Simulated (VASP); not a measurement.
# WS2 in VASP: further runs, part 2 of 2

VASP 6.6.1.

## (3) Single point, PBEsol+D3(BJ) (atom 2 (S) moved by (-0.100, +0.100) A along x and y)

File INCAR:

```
PREC = Accurate
ENCUT = 500
EDIFF = 1E-6
ISMEAR = 0
SIGMA = 0.05
LREAL = False
LASPH = True
NELM = 120
ALGO = Normal
ISIF = 2
LWAVE = False
LCHARG = False
GGA = PS
IVDW = 12
NBANDS = 20
GGA_COMPAT = False
```

File KPOINTS:

```
Automatic mesh
0
Gamma
  12 12 2
```

File POSCAR:

```
WS2
1.0
    3.1835163552      0.0000000000      0.0000000000
   -1.5917581776      2.7570060369      0.0000000000
    0.0000000000      0.0000000000     16.9505778900
W S
1 2
Direct
    0.3333333333      0.6666666667      0.0000000000
    0.6533904751      0.3696045633      0.9079994900
    0.6666666667      0.3333333333      0.0920005100
```

Potentials or basis: VASP PAW PBE potentials, release 64 (W_sv, S).

Run with:

```sh
$ cat potpaw_PBE.64/W_sv/POTCAR potpaw_PBE.64/S/POTCAR > POTCAR
$ mpirun -np 1 vasp_std > vasp.out
```

OUTCAR:

```text
PREC = Accurate
   ENCUT = 500
   EDIFF = 1E-6
   ISMEAR = 0
   LREAL = False
   LASPH = True
   NELM = 120
   ISIF = 2
   GGA = PS
   IVDW = 12
 IVDW          = 12

 ion  position               nearest neighbor table
   1  0.333  0.667  0.000-   2 2.31   3 2.41   3 2.41   3 2.41   2 2.44   2 2.49
   2  0.653  0.370  0.908-   1 2.31   1 2.44   1 2.49
   3  0.667  0.333  0.092-   1 2.41   1 2.41   1 2.41

  LATTYP: Found a hexagonal cell.
 ALAT       =     3.1835163552
 C/A-ratio  =     5.3244827413

  Lattice vectors:

 A1 = (   3.1835163552,   0.0000000000,   0.0000000000)
 A2 = (  -1.5917581776,   2.7570060369,   0.0000000000)
 A3 = (   0.0000000000,   0.0000000000,  16.9505778900)

Analysis of symmetry for initial positions (statically):
=====================================================================
 Subroutine PRICEL returns:
 Original cell was already a primitive cell.

 Routine SETGRP: Setting up the symmetry group for a
 hexagonal supercell.

 Subroutine GETGRP returns: Found  1 space group operations
 (whereof  1 operations were pure point group operations)
 out of a pool of 24 trial point group operations.

The static configuration has the point symmetry C_1 .

Analysis of symmetry for dynamics (positions and initial velocities):
=====================================================================
 Subroutine PRICEL returns:
 Original cell was already a primitive cell.

 Routine SETGRP: Setting up the symmetry group for a
 hexagonal supercell.

 Subroutine GETGRP returns: Found  1 space group operations
 (whereof  1 operations were pure point group operations)
 out of a pool of 24 trial point group operations.

The dynamic configuration has the point symmetry C_1 .

 Subroutine INISYM returns: Found  1 space group operations
 (whereof  1 operations are pure point group operations),
 and found     1 'primitive' translations

----------------------------------------------------------------------------------------

                                     Primitive cell

  volume of cell :     148.7748

  direct lattice vectors                    reciprocal lattice vectors
     3.183516355  0.000000000  0.000000000     0.314118066  0.181356150  0.000000000
    -1.591758178  2.757006037  0.000000000     0.000000000  0.362712300  0.000000000
     0.000000000  0.000000000 16.950577890     0.000000000  0.000000000  0.058995039

  length of vectors
     3.183516355  3.183516355 16.950577890     0.362712300  0.362712300  0.058995039

  position of ions in fractional coordinates (direct lattice)
     0.333333333  0.666666667  0.000000000
     0.653390475  0.369604563  0.907999490
     0.666666667  0.333333333  0.092000510

  ion indices of the primitive-cell ions
   primitive index   ion index
                 1           1
                 2           2
                 3           3

----------------------------------------------------------------------------------------

 KPOINTS: Automatic mesh

Automatic generation of k-mesh.
 Grid dimensions read from file:
 generate k-points for:   12   12    2

 Generating k-lattice:

  Cartesian coordinates                     Fractional coordinates (reciprocal lattice)
     0.026176505  0.015113012  0.000000000     0.083333333 -0.000000000  0.000000000
     0.000000000  0.030226025  0.000000000     0.000000000  0.083333333  0.000000000
     0.000000000  0.000000000  0.029497519     0.000000000  0.000000000  0.500000000

  Length of vectors
     0.030226025  0.030226025  0.029497519

  Shift w.r.t. Gamma in fractional coordinates (k-lattice)
     0.000000000  0.000000000  0.000000000

 Subroutine IBZKPT returns following result:
 ===========================================

 Found    148 irreducible k-points:

 Following reciprocal coordinates:
            Coordinates               Weight
  0.000000  0.000000  0.000000      1.000000
  0.083333  0.000000  0.000000      2.000000
  0.000000  0.083333  0.000000      2.000000
 -0.083333  0.083333  0.000000      2.000000
  0.166667  0.000000  0.000000      2.000000
  0.000000  0.166667  0.000000      2.000000
[... 16 lines left out ...]
  0.166667  0.083333  0.000000      2.000000
 -0.083333  0.250000  0.000000      2.000000
 [... further k-points ...]
   k-points           NKPTS =    148   k-points in BZ     NKDIM =    148   number of bands    NBANDS=     20
   number of dos      NEDOS =    301   number of ions     NIONS =      3
   total plane-waves  NPLWV =  72576
   dimension x,y,z NGX =    24 NGY =   24 NGZ =  126
   dimension x,y,z NGXF=    48 NGYF=   48 NGZF=  252
   ions per type =               1   2
   NGX,Y,Z   is equivalent  to a cutoff of  12.53, 12.53, 12.36 a.u.
   NGXF,Y,Z  is equivalent  to a cutoff of  25.07, 25.07, 24.72 a.u.
 SYSTEM =  unknown system
   PREC   = accura    normal or accurate (medium, high low for compatibility)
   ISTART =      0    job   : 0-new  1-cont  2-samecut
   ICHARG =      2    charge: 1-file 2-atom 10-const
   ISPIN  =      1    spin polarized calculation?
   LNONCOLLINEAR =      F non collinear calculations
   LSORBIT =      F    spin-orbit coupling
   LASPH  =      T    aspherical Exc in radial PAW
   ENCUT  =  500.0 eV  36.75 Ry    6.06 a.u.   5.80  5.80 30.90*2*pi/ulx,y,z
   NELM   =    120;   NELMIN=  2; NELMDL= -5     # of ELM steps
   EDIFF  = 0.1E-05   stopping-criterion for ELM
   LREAL  =      F    real-space projection
   EDIFFG = 0.1E-04   stopping-criterion for IOM
   NSW    =      0    number of steps for IOM
   IBRION =     -1    ionic relax: 0-MD 1-quasi-New 2-CG
   NFREE  =      0    steps in history (QN), initial steepest desc. (CG)
   ISIF   =      2    stress and relaxation
   ISYM   =      2    0-nonsym 1-usesym 2-fastsym
   POTIM  = 0.5000    time-step for ionic-motion
   TEBEG  =    0.0;   TEEND  =   0.0 temperature during run
   PSTRESS=    0.0 pullay stress
   NELECT =      26.0000    total number of electrons
   NUPDOWN=      -1.0000    fix difference up-down
   EMIN   =  10.00;   EMAX   =-10.00  energy-range for DOS
   EFERMI =   0.00;   METHOD = LEGACY
   ISMEAR =     0;   SIGMA  =   0.05  broadening in eV -4-tet -1-fermi 0-gaus
   EFERMI_NEDOS =   21; number of points for ismear=-14 and -15
   IALGO  =     38    algorithm
   IMIX   =      4    mixing-type and parameters
     AMIX     =   0.40;   BMIX     =  1.00
     AMIX_MAG =   1.60;   BMIX_MAG =  1.00
  volume/ion in A,a.u.               =      49.59       334.66
  Fermi-wavevector in a.u.,A,eV,Ry     =   0.915285  1.729637 11.398226  0.837746
  Thomas-Fermi vector in A             =   2.040009
   LORBIT       =      0    0 simple, 1 ext, 2 COOP (PROOUT), +10 PAW based schemes
   GGA     = PS    functional components
   LHFCALC =     F    Hartree Fock is set to
   AEXX    =    0.0000 exact exchange contribution
   IVDW    =    12    specifies the selected vdW correction
   LEPSILON=     F    determine dielectric tensor
   LRPA    =     F    only Hartree local field effects (RPA)
 non-spin polarized calculation
 Gauss-broadening in eV      SIGMA  =   0.05
  energy-cutoff  :      500.00
  volume of cell :      148.77
 maximum number of plane-waves:      3808
   NGX = 11   NGY = 11   NGZ = 61

 number of electron      25.9999998 magnetization

 Free energy of the ion-electron system (eV)
  ---------------------------------------------------
  ext. energy  EPLUGINS =         0.00000000
  ---------------------------------------------------
  free energy    TOTEN  =       -25.12817168 eV

  energy without entropy =      -25.12817168  energy(sigma->0) =      -25.12817168

 E-fermi :  -0.8531     XC(G=0):  -4.5518

 val. band max:       -1.2580628266   @ k =   0.3333   0.3333   0.0000
 cond. band min:       0.5121573806   @ k =   0.3333   0.3333   0.0000
 fundamental gap:      1.7702202072
 Fermi energy:        -0.8530674596

 k-point     1 :       0.0000    0.0000    0.0000
  band No.  band energies     occupation
      1     -75.2278      2.00000
      2     -39.4818      2.00000
      3     -39.3310      2.00000
      4     -39.3162      2.00000
      5     -16.0332      2.00000
      6     -14.3485      2.00000
[... 12 lines left out ...]
     19       4.3232      0.00000
[... 513 lines left out ...]
      4     -39.3604      2.00000
      5     -15.2894      2.00000
      6     -14.0771      2.00000
[... 12 lines left out ...]
     19       5.2368      0.00000
     20       6.0821      0.00000

 [... further k-points ...]

------------------------ aborting loop because EDIFF is reached ----------------------------------------

 Edisp (eV)   -0.73197

 E8    (eV) :    -0.4920

  FORCE on cell =-STRESS in cart. coord.  units (eV):
  Direction    XX          YY          ZZ          XY          YZ          ZX
  --------------------------------------------------------------------------------------
  -------------------------------------------------------------------------------------
  Total      -1.52166    -2.20531    -0.10500    -0.33818     1.54540    -1.79977
  in kB     -16.38701   -23.74929    -1.13080    -3.64192    16.64265   -19.38203
  external pressure =      -13.76 kB  Pullay stress =        0.00 kB

 VOLUME and BASIS-vectors are now :
 -----------------------------------------------------------------------------
  energy-cutoff  :      500.00
  volume of cell :      148.77
      direct lattice vectors                 reciprocal lattice vectors
     3.183516355  0.000000000  0.000000000     0.314118066  0.181356150  0.000000000
    -1.591758178  2.757006037  0.000000000     0.000000000  0.362712300  0.000000000
     0.000000000  0.000000000 16.950577890     0.000000000  0.000000000  0.058995039

 POSITION                                       TOTAL-FORCE (eV/Angst)
 -----------------------------------------------------------------------------------
     -0.00000      1.83800      0.00000        -1.160302      1.054967      0.254880
      1.49176      1.01900     15.39112         1.157139     -1.022963     -0.108358
      1.59176      0.91900      1.55946         0.003162     -0.032004     -0.146522
 -----------------------------------------------------------------------------------
    total drift:                               -0.000008      0.000035      0.000187

  FREE ENERGIE OF THE ION-ELECTRON SYSTEM (eV)
  ---------------------------------------------------
  free  energy   TOTEN  =       -25.8601438578 eV

  energy  without entropy=      -25.8601438578  energy(sigma->0) =      -25.86014386
```

Wall time 8.8 min (1 thread of Oxide Virtual Turin-like, shared host); peak memory 0.49 GiB.

What came out:

```yaml
Free_energy: -25.8601 eV
Largest_force: 1.589 eV/Å
Band_gap_on_the_k_mesh: 1.77 eV
Dispersion_energy_per_atom: -0.244 eV
```

Forces on the atoms (eV/Å):
```
W   -1.160  1.055  0.255
S    1.157 -1.023 -0.108
S    0.003 -0.032 -0.147
```

Levels at points of the mesh, in eV from the valence-band top:
| k point | band 11 | band 12 | band 13 | band 14 | band 15 | band 16 |
| --- | --- | --- | --- | --- | --- | --- |
| (0.00, 0.00, 0.00) | -1.93 | -1.32 | -0.01 | 2.45 | 2.84 | 3.23 |
| (0.50, 0.00, 0.00) | -2.08 | -1.42 | -0.74 | 2.82 | 3.28 | 3.80 |
| (0.00, 0.50, 0.00) | -2.03 | -1.37 | -0.74 | 2.85 | 3.28 | 3.78 |
| (0.50, 0.50, 0.00) | -2.27 | -1.26 | -1.03 | 2.75 | 3.29 | 4.21 |
| (0.00, 0.00, 0.50) | -1.93 | -1.32 | -0.01 | 2.45 | 2.84 | 3.23 |
| (0.50, 0.00, 0.50) | -2.08 | -1.42 | -0.74 | 2.82 | 3.28 | 3.80 |
| (0.00, 0.50, 0.50) | -2.03 | -1.37 | -0.74 | 2.85 | 3.28 | 3.78 |
| (0.50, 0.50, 0.50) | -2.27 | -1.26 | -1.03 | 2.75 | 3.29 | 4.21 |

Caveat: the cell differs from its parent crystal (atom 2 (S) moved by (-0.100, +0.100) A along x and y); there is no dipole correction, which matters where the two faces differ; the PAW data sets were made with another functional, which shifts forces and pressure a little; spin-orbit coupling is left out, which moves the levels of the heavy elements.
